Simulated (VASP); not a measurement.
# Ge3Pd (Pm-3m) in VASP: settings compared

Aim: see how the results for Ge3Pd move with the level of theory and the settings. Levels: HSE06, PBEsol. Tasks: single point.

Everything below comes from runs of VASP 6.6.1. Logs are shortened: lines on timing, memory, paths and dates and some standing lists are left out, and cuts for length are marked.

**1. The cell of the first run**

Symmetry: Pm-3m, No. 221, cubic system. Conventional cell: a = 4.097 Å, b = 4.097 Å, c = 4.097 Å, α = 90.00°, β = 90.00°, γ = 90.00°. Within 3.8 Å of Pd (site symmetry m-3m) lie 12 Ge at 2.90 Å. Within 3.8 Å of Ge (site symmetry 4/mmm) lie 4 Pd at 2.90 Å and 8 Ge at 2.90 Å.

**2. Single point, HSE06**

Input file POSCAR:

```
Ge3Pd
1.0
    4.0966894012      0.0000000000      0.0000000000
    0.0000000000      4.0966894012      0.0000000000
    0.0000000000      0.0000000000      4.0966894012
Pd Ge
1 3
Direct
    0.0000000000      0.0000000000      0.0000000000
    0.5000000000      0.5000000000      0.0000000000
    0.5000000000      0.0000000000      0.5000000000
    0.0000000000      0.5000000000      0.5000000000
```

Input file INCAR.step1:

```
SYSTEM = Ge3Pd
PREC = Accurate ; ENCUT = 410
EDIFF = 1E-5 ; ISMEAR = -1
SIGMA = 0.05 ; LREAL = .FALSE.
LASPH = .TRUE. ; NELM = 120
ALGO = Normal ; ISIF = 2
LWAVE = .TRUE. ; LCHARG = .FALSE.
GGA = PE ; NBANDS = 34
GGA_COMPAT = .FALSE.
```

Input file INCAR.step2:

```
SYSTEM = Ge3Pd
PREC = Accurate ; ENCUT = 410
EDIFF = 1E-6 ; ISMEAR = -1
SIGMA = 0.05 ; LREAL = .FALSE.
LASPH = .TRUE. ; NELM = 120
ALGO = Normal ; ISIF = 2
LWAVE = .FALSE. ; LCHARG = .FALSE.
GGA = PE ; LHFCALC = .TRUE.
HFSCREEN = 0.2079 ; PRECFOCK = Normal
ISTART = 1 ; NBANDS = 34
GGA_COMPAT = .FALSE.
```

Input file KPOINTS:

```
regular mesh
0
G
  4 4 4
  0 0 0
```

Potentials or basis: VASP PAW PBE potentials, release 64 (Pd, Ge_d).

The run is started by

```bash
cat potpaw_PBE.64/Pd/POTCAR potpaw_PBE.64/Ge_d/POTCAR > POTCAR
cp INCAR.step1 INCAR
mpirun -np 1 vasp_std > vasp.out
cp INCAR.step2 INCAR
mpirun -np 1 vasp_std > vasp.out
```

OUTCAR:

```text
SYSTEM = Ge3Pd
   PREC = Accurate
   ENCUT = 410
   EDIFF = 1E-6
   ISMEAR = -1
   LREAL = .FALSE.
   LASPH = .TRUE.
   NELM = 120
   ISIF = 2
   GGA = PE
   LHFCALC = .TRUE.
   HFSCREEN = 0.2079
   PRECFOCK = Normal
   ISTART = 1

 ion  position               nearest neighbor table
   1  0.000  0.000  0.000-   2 2.90   3 2.90   4 2.90   3 2.90   4 2.90   2 2.90   4 2.90   4 2.90
                             2 2.90   3 2.90   3 2.90   2 2.90
   2  0.500  0.500  0.000-   1 2.90   3 2.90   4 2.90   3 2.90   4 2.90   1 2.90   3 2.90   3 2.90
                             1 2.90   4 2.90   4 2.90   1 2.90
   3  0.500  0.000  0.500-   1 2.90   2 2.90   4 2.90   1 2.90   2 2.90   2 2.90   4 2.90   2 2.90
                             1 2.90   4 2.90   1 2.90   4 2.90
   4  0.000  0.500  0.500-   1 2.90   2 2.90   3 2.90   1 2.90   2 2.90   1 2.90   3 2.90   1 2.90
                             2 2.90   3 2.90   2 2.90   3 2.90

  LATTYP: Found a simple cubic cell.
 ALAT       =     4.0966894012

  Lattice vectors:

 A1 = (   4.0966894012,   0.0000000000,   0.0000000000)
 A2 = (   0.0000000000,   4.0966894012,   0.0000000000)
 A3 = (   0.0000000000,   0.0000000000,   4.0966894012)

Analysis of symmetry for initial positions (statically):
=====================================================================
 Subroutine PRICEL returns:
 Original cell was already a primitive cell.

 Routine SETGRP: Setting up the symmetry group for a
 simple cubic supercell.

 Subroutine GETGRP returns: Found 48 space group operations
 (whereof 48 operations were pure point group operations)
 out of a pool of 48 trial point group operations.

The static configuration has the point symmetry O_h .

Analysis of symmetry for dynamics (positions and initial velocities):
=====================================================================
 Subroutine PRICEL returns:
 Original cell was already a primitive cell.

 Routine SETGRP: Setting up the symmetry group for a
 simple cubic supercell.

 Subroutine GETGRP returns: Found 48 space group operations
 (whereof 48 operations were pure point group operations)
 out of a pool of 48 trial point group operations.

The dynamic configuration has the point symmetry O_h .

 Subroutine INISYM returns: Found 48 space group operations
 (whereof 48 operations are pure point group operations),
 and found     1 'primitive' translations

----------------------------------------------------------------------------------------

                                     Primitive cell

  volume of cell :      68.7542

  direct lattice vectors                    reciprocal lattice vectors
     4.096689401  0.000000000  0.000000000     0.244099540  0.000000000  0.000000000
     0.000000000  4.096689401  0.000000000     0.000000000  0.244099540  0.000000000
     0.000000000  0.000000000  4.096689401     0.000000000  0.000000000  0.244099540

  length of vectors
     4.096689401  4.096689401  4.096689401     0.244099540  0.244099540  0.244099540

  position of ions in fractional coordinates (direct lattice)
     0.000000000  0.000000000  0.000000000
     0.500000000  0.500000000  0.000000000
     0.500000000  0.000000000  0.500000000
     0.000000000  0.500000000  0.500000000

  ion indices of the primitive-cell ions
   primitive index   ion index
                 1           1
                 2           2
                 3           3
                 4           4

----------------------------------------------------------------------------------------

 KPOINTS: regular mesh

Automatic generation of k-mesh.
 Grid dimensions read from file:
 generate k-points for:    4    4    4

 Generating k-lattice:

  Cartesian coordinates                     Fractional coordinates (reciprocal lattice)
     0.061024885  0.000000000  0.000000000     0.250000000  0.000000000  0.000000000
     0.000000000  0.061024885  0.000000000     0.000000000  0.250000000  0.000000000
     0.000000000  0.000000000  0.061024885     0.000000000  0.000000000  0.250000000

  Length of vectors
     0.061024885  0.061024885  0.061024885

  Shift w.r.t. Gamma in fractional coordinates (k-lattice)
     0.000000000  0.000000000  0.000000000

 Subroutine IBZKPT returns following result:
 ===========================================

 Found     10 irreducible k-points:

 Following reciprocal coordinates:
            Coordinates               Weight
  0.000000  0.000000  0.000000      1.000000
  0.250000  0.000000  0.000000      6.000000
  0.500000  0.000000  0.000000      3.000000
  0.250000  0.250000  0.000000     12.000000
  0.500000  0.250000  0.000000     12.000000
  0.500000  0.500000  0.000000      3.000000
  0.250000  0.250000  0.250000      8.000000
  0.500000  0.250000  0.250000     12.000000
  0.500000  0.500000  0.250000      6.000000
  0.500000  0.500000  0.500000      1.000000
   k-points           NKPTS =     10   k-points in BZ     NKDIM =     64   number of bands    NBANDS=     34
   number of dos      NEDOS =    301   number of ions     NIONS =      4
   total plane-waves  NPLWV =  21952
   dimension x,y,z NGX =    28 NGY =   28 NGZ =   28
   dimension x,y,z NGXF=    56 NGYF=   56 NGZF=   56
   ions per type =               1   3
   NGX,Y,Z   is equivalent  to a cutoff of  11.36, 11.36, 11.36 a.u.
   NGXF,Y,Z  is equivalent  to a cutoff of  22.73, 22.73, 22.73 a.u.
 SYSTEM =  Ge3Pd
   PREC   = accura    normal or accurate (medium, high low for compatibility)
   ISTART =      1    job   : 0-new  1-cont  2-samecut
   ICHARG =      0    charge: 1-file 2-atom 10-const
   ISPIN  =      1    spin polarized calculation?
   LNONCOLLINEAR =      F non collinear calculations
   LSORBIT =      F    spin-orbit coupling
   LASPH  =      T    aspherical Exc in radial PAW
   ENCUT  =  410.0 eV  30.13 Ry    5.49 a.u.   6.76  6.76  6.76*2*pi/ulx,y,z
   NELM   =    120;   NELMIN=  2; NELMDL=  0     # of ELM steps
   EDIFF  = 0.1E-05   stopping-criterion for ELM
   LREAL  =      F    real-space projection
   EDIFFG = 0.1E-04   stopping-criterion for IOM
   NSW    =      0    number of steps for IOM
   IBRION =     -1    ionic relax: 0-MD 1-quasi-New 2-CG
   NFREE  =      0    steps in history (QN), initial steepest desc. (CG)
   ISIF   =      2    stress and relaxation
   ISYM   =      3    0-nonsym 1-usesym 2-fastsym
   POTIM  = 0.5000    time-step for ionic-motion
   TEBEG  =    0.0;   TEEND  =   0.0 temperature during run
   PSTRESS=    0.0 pullay stress
   NELECT =      52.0000    total number of electrons
   NUPDOWN=      -1.0000    fix difference up-down
   EMIN   =  10.00;   EMAX   =-10.00  energy-range for DOS
   EFERMI =   0.00;   METHOD = LEGACY
   ISMEAR =    -1;   SIGMA  =   0.05  broadening in eV -4-tet -1-fermi 0-gaus
   EFERMI_NEDOS =   21; number of points for ismear=-14 and -15
   IALGO  =     38    algorithm
   IMIX   =      1    mixing-type and parameters
     AMIX     =   0.40;   BMIX     =  1.00
     AMIX_MAG =   1.60;   BMIX_MAG =  1.00
  volume/ion in A,a.u.               =      17.19       115.99
  Fermi-wavevector in a.u.,A,eV,Ry     =   1.491567  2.818654 30.269882  2.224774
  Thomas-Fermi vector in A             =   2.604206
   LORBIT       =      0    0 simple, 1 ext, 2 COOP (PROOUT), +10 PAW based schemes
   GGA     = PE    functional components
   LHFCALC =     T    Hartree Fock is set to
   PRECFOCK=normal    Normal, Fast or Accurate (Low or Medium for compatibility)
   ENCUT4O =  -1.0   cutoff for four orbital integrals eV
   NKREDX  =     1    reduce k-point grid by
   NKREDY  =     1    reduce k-point grid by
   NKREDZ  =     1    reduce k-point grid by
   AEXX    =    0.2500 exact exchange contribution
   HFSCREEN=    0.2079 screening length (either q_TF or 0.3 A-1)
   HFSCREENC=   0.2079 screening length for correlation (either q_TF or 0.3 A-1)
   ENCUTFOCK=  -1.0 apply spherical cutoff to Coloumb kernel
   IVDW    =     0    specifies the selected vdW correction
   LEPSILON=     F    determine dielectric tensor
   LRPA    =     F    only Hartree local field effects (RPA)
 non-spin polarized calculation
  energy-cutoff  :      410.00
  volume of cell :       68.75
 maximum number of plane-waves:      1328
 NGX is ok and might be reduce to    28

 number of electron      52.0000024 magnetization

 Free energy of the ion-electron system (eV)
  ---------------------------------------------------
  ext. energy  EPLUGINS =         0.00000000
  ---------------------------------------------------
  free energy    TOTEN  =       -21.42500259 eV

  energy without entropy =      -21.40696223  energy(sigma->0) =      -21.41598241

 E-fermi :   7.8167     XC(G=0):  -9.7254

 val. band max:        7.7659405637   @ k =   0.5000   0.5000   0.5000
 cond. band min:       7.8847240196   @ k =   0.5000   0.5000   0.0000
 fundamental gap:      0.1187834559
 Fermi energy:         7.8167024216

 k-point     1 :       0.0000    0.0000    0.0000
  band No.  band energies     occupation
      1     -20.4219      2.00000
      2     -20.4219      2.00000
      3     -20.4219      2.00000
      4     -20.4020      2.00000
      5     -20.3646      2.00000
      6     -20.3646      2.00000
[... 26 lines left out ...]
     33      14.3605      0.00000
     34      17.6014      0.00000

 k-point     2 :       0.2500    0.0000    0.0000
  band No.  band energies     occupation
      1     -20.4179      2.00000
      2     -20.3969      2.00000
      3     -20.3969      2.00000
      4     -20.3859      2.00000
      5     -20.3622      2.00000
      6     -20.3503      2.00000
[... 26 lines left out ...]
     33      13.6675      0.00000
     34      17.5564      0.00000

 k-point     3 :       0.5000    0.0000    0.0000
  band No.  band energies     occupation
      1     -20.4135      2.00000
      2     -20.3657      2.00000
      3     -20.3541      2.00000
      4     -20.3465      2.00000
      5     -20.3465      2.00000
      6     -20.3280      2.00000
[... 26 lines left out ...]
     33      16.5801      0.00000
     34      17.3380      0.00000

 k-point     4 :       0.2500    0.2500    0.0000
  band No.  band energies     occupation
      1     -20.3998      2.00000
      2     -20.3919      2.00000
      3     -20.3871      2.00000
      4     -20.3672      2.00000
      5     -20.3558      2.00000
      6     -20.3386      2.00000
[... 26 lines left out ...]
     33      14.3794      0.00000
     34      17.7744      0.00000

 k-point     5 :       0.5000    0.2500    0.0000
  band No.  band energies     occupation
      1     -20.3913      2.00000
      2     -20.3690      2.00000
      3     -20.3633      2.00000
      4     -20.3479      2.00000
      5     -20.3439      2.00000
      6     -20.3275      2.00000
[... 26 lines left out ...]
     33      15.9459      0.00000
     34      16.0021      0.00000

 k-point     6 :       0.5000    0.5000    0.0000
  band No.  band energies     occupation
      1     -20.3744      2.00000
      2     -20.3744      2.00000
      3     -20.3530      2.00000
      4     -20.3492      2.00000
      5     -20.3285      2.00000
      6     -20.3276      2.00000
[... 26 lines left out ...]
     33      15.8223      0.00000
     34      17.0998      0.00000

 k-point     7 :       0.2500    0.2500    0.2500
  band No.  band energies     occupation
      1     -20.3968      2.00000
      2     -20.3840      2.00000
      3     -20.3840      2.00000
      4     -20.3539      2.00000
      5     -20.3433      2.00000
      6     -20.3389      2.00000
[... 26 lines left out ...]
     33      15.4740      0.00000
     34      15.4740      0.00000

 k-point     8 :       0.5000    0.2500    0.2500
  band No.  band energies     occupation
      1     -20.3864      2.00000
      2     -20.3689      2.00000
      3     -20.3644      2.00000
      4     -20.3618      2.00000
      5     -20.3531      2.00000
      6     -20.3508      2.00000
[... 26 lines left out ...]
     33      15.3871      0.00000
     34      18.3703      0.00000

 k-point     9 :       0.5000    0.5000    0.2500
  band No.  band energies     occupation
      1     -20.3737      2.00000
      2     -20.3737      2.00000
      3     -20.3671      2.00000
      4     -20.3670      2.00000
      5     -20.3583      2.00000
      6     -20.3583      2.00000
[... 26 lines left out ...]
     33      16.8304      0.00000
     34      19.7592      0.00000

 k-point    10 :       0.5000    0.5000    0.5000
  band No.  band energies     occupation
      1     -20.3778      2.00000
      2     -20.3763      2.00000
      3     -20.3763      2.00000
      4     -20.3763      2.00000
      5     -20.3708      2.00000
      6     -20.3708      2.00000
[... 26 lines left out ...]
     33      16.5740      0.00000
     34      22.1685      0.00000

------------------------ aborting loop because EDIFF is reached ----------------------------------------

  FORCE on cell =-STRESS in cart. coord.  units (eV):
  Direction    XX          YY          ZZ          XY          YZ          ZX
  --------------------------------------------------------------------------------------
  -------------------------------------------------------------------------------------
  Total       -0.0815161     -0.0815161     -0.0815161     -0.0000000     -0.0000000      0.0000000
  in kB       -1.8995674     -1.8995674     -1.8995674     -0.0000000     -0.0000000      0.0000000
  external PRESSURE =      -1.8995674 kB  Pullay stress =       0.0000000 kB

 VOLUME and BASIS-vectors are now :
 -----------------------------------------------------------------------------
  energy-cutoff  :      410.00
  volume of cell :       68.75
      direct lattice vectors                 reciprocal lattice vectors
     4.096689401  0.000000000  0.000000000     0.244099540  0.000000000  0.000000000
     0.000000000  4.096689401  0.000000000     0.000000000  0.244099540  0.000000000
     0.000000000  0.000000000  4.096689401     0.000000000  0.000000000  0.244099540

 POSITION                                       TOTAL-FORCE (eV/Angst)
 -----------------------------------------------------------------------------------
      0.00000      0.00000      0.00000         0.000000      0.000000      0.000000
      2.04834      2.04834      0.00000         0.000000      0.000000      0.000000
      2.04834      0.00000      2.04834         0.000000      0.000000      0.000000
      0.00000      2.04834      2.04834         0.000000      0.000000      0.000000
 -----------------------------------------------------------------------------------
    total drift:                               -0.000006      0.000022     -0.000008

  FREE ENERGIE OF THE ION-ELECTRON SYSTEM (eV)
  ---------------------------------------------------
  free  energy   TOTEN  =       -21.4250025902 eV

  energy  without entropy=      -21.4069622345  energy(sigma->0) =      -21.41598241
```

It took 65 min on 1 thread of Intel Xeon Platinum 8124M at 3.00GHz (Skylake/Cascade Lake), shared host; peak memory 0.3 GiB.

What came out:

* Free energy: -21.4250 eV
* Pressure: -0.2 GPa
* Band gap on the k mesh: zero (bands 26 and 27 overlap by 2.33 eV)

Caveat: the k points lie up to 0.38 Å⁻¹ apart, too coarse for converged energies and pressures of a metal; the PAW data sets were made with another functional, which shifts forces and pressure a little.

[end of part 1 of 2]

The gap in the log of VASP goes by the Fermi energy; the results here count the filled bands.